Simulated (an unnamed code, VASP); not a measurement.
# Two plane-wave programs on ZnS

File POSCAR:

```
ZnS
1.0
    0.0000000000      2.7340532227      2.7340532227
    2.7340532227      0.0000000000      2.7340532227
    2.7340532227      2.7340532227      0.0000000000
Zn S
1 1
Direct
    0.0000000000      0.0000000000      0.0000000000
    0.2500000000      0.2500000000      0.2500000000
```

The input INCAR.step1:

```
  PREC = Accurate
  ENCUT = 520
  EDIFF = 1E-5
  ISMEAR = -1
  SIGMA = 0.05
  LREAL = F
  LASPH = T
  NELM = 80
  ALGO = Normal
  ISIF = 2
  LWAVE = T
  LCHARG = F
  GGA = PE
  NBANDS = 16
```

Contents of INCAR.step2:

```
  PREC = Accurate
  ENCUT = 520
  EDIFF = 1E-6
  ISMEAR = -1
  SIGMA = 0.05
  LREAL = F
  LASPH = T
  NELM = 80
  ALGO = Normal
  ISIF = 2
  LWAVE = F
  LCHARG = F
  GGA = PE
  LHFCALC = T
  HFSCREEN = 0.2079
  PRECFOCK = Normal
  ISTART = 1
  NBANDS = 16
```

File KPOINTS:

```
Automatic mesh
0
Gamma
  4 4 4
```

Input for the unnamed code:

```yaml
crystal:
  lattice:
    - [0.0, 2.734053222652, 2.734053222652]
    - [2.734053222652, 0.0, 2.734053222652]
    - [2.734053222652, 2.734053222652, 0.0]
  atoms:
    - { symbol: Zn, position: [0.0, 0.0, 0.0] }
    - { symbol: S, position: [0.25, 0.25, 0.25] }
kpoints:
  mp_grid: { grid: [4, 4, 4] }
hamiltonian:
  xc: hse06
  pseudopotentials:
    kind: paw
    paw:
      S: "pseudopotentials/pbe/paw/dft_paw_generated_hard_1/S.paw"
      Zn: "pseudopotentials/pbe/paw/dft_paw_generated_hard_1/Zn.paw"
scf:
  occupations: { method: fermi_dirac, width: 0.05 }
  convergence: { dr2_threshold: "1e-10 eV" }
  exx: { energy_threshold: "2e-8 eV", singularity: regularized }
output:
  forces: true
  stress: true
  eigenvalues: true
```

Alike in both runs: task single point; functional HSE06; k mesh 4 × 4 × 4; occupations fermi-dirac, width 0.05 eV; no spin polarisation.

|  | VASP | unnamed code |
| --- | --- | --- |
| version | VASP 6.6.1 | unnamed-code development build |
| potentials or method | VASP PAW PBE potentials, release 64 (Zn, S) | plane waves, PAW datasets (generated hard set |
| plane-wave cutoff (eV) | 520 | 700 |
| valence electrons in the cell | 18 | 26 |

The unnamed code gave:

| Quantity | Value |
| --- | --- |
| gap on the k mesh at the Fermi level (eV) | 3.19 |

Q: Estimate VASP's values.

A: gap on the k mesh at the Fermi level (eV): 3.17.

VASP's potentials hold 18 valence electrons a cell and the unnamed code's 26, so a difference there can come from the potentials and not from the codes.

The k mesh is coarse, so the values compare programs but aren't converged.

Command: `mpirun -np 1 vasp_std > vasp.out`.
